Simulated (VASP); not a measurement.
Input of a VASP 6.6.1 run:

File INCAR:

```
SYSTEM = MoS2
PREC     = Accurate       ! precision mode
ENCUT    = 520            ! plane-wave cutoff, eV
EDIFF    = 1E-6           ! SCF threshold, eV
ISMEAR   = 0              ! smearing method
SIGMA    = 0.02           ! smearing width, eV
LREAL    = .False.        ! projectors in reciprocal space
LASPH    = .True.         ! aspherical terms in the spheres
NELM     = 80             ! most SCF steps
ALGO     = Normal         ! electronic algorithm
ISIF     = 2              ! what is computed and relaxed
LWAVE    = .False.        ! write WAVECAR
LCHARG   = .False.        ! write CHGCAR
GGA      = PE             ! functional
IVDW     = 12             ! dispersion correction
NBANDS   = 35             ! bands
```

The input KPOINTS:

```
regular mesh
0
Gamma
  12 12 4
  0 0 0
```

The input POSCAR:

```
MoS2
1.0
    3.2437645039      0.0000000000      0.0000000000
   -1.6218822519      2.8091824643      0.0000000000
    0.0000000000      0.0000000000     11.8761962771
Mo S
2 4
Direct
    0.6666666667      0.3333333333      0.2500107565
    0.3333333333      0.6666666667      0.7499892435
    0.3333333333      0.6666666667      0.3786586737
    0.6666666667      0.3333333333      0.8786372439
    0.3333333333      0.6666666667      0.1213627561
    0.6666666667      0.3333333333      0.6213413263
```

Potentials or basis: VASP PAW PBE potentials, release 64 (Mo_sv, S).

The run is started by

```console
$ cat potpaw_PBE.64/Mo_sv/POTCAR potpaw_PBE.64/S/POTCAR > POTCAR
$ mpirun -np 1 vasp_std > vasp.out
```

Q: Predict the largest force.

A: 0.108 eV/Å.

Q: What does it give for the dispersion energy per atom?

A: -0.419 eV.

Q: Estimate the pressure.

A: -4.5 GPa.

Forces in eV/Å, atoms in the order of the input:
```
Mo   0.000  0.000  0.000
Mo   0.000  0.000  0.000
S    0.000  0.000  0.107
S    0.000  0.000  0.108
S    0.000  0.000 -0.108
S    0.000  0.000 -0.107
```

Caveat: the cell differs from its parent crystal (biaxial strain in the a-b plane: +3.0 %); the stress differs along the axes, from -7 to 1 GPa.

Time and hardware: the PBE+D3(BJ) single point behind this (6 atoms in its input) took 2.5 min (wall time) on one MPI rank of Intel Xeon Platinum 8124M (Skylake/Cascade Lake). The host was shared with other jobs, which can slow a run.
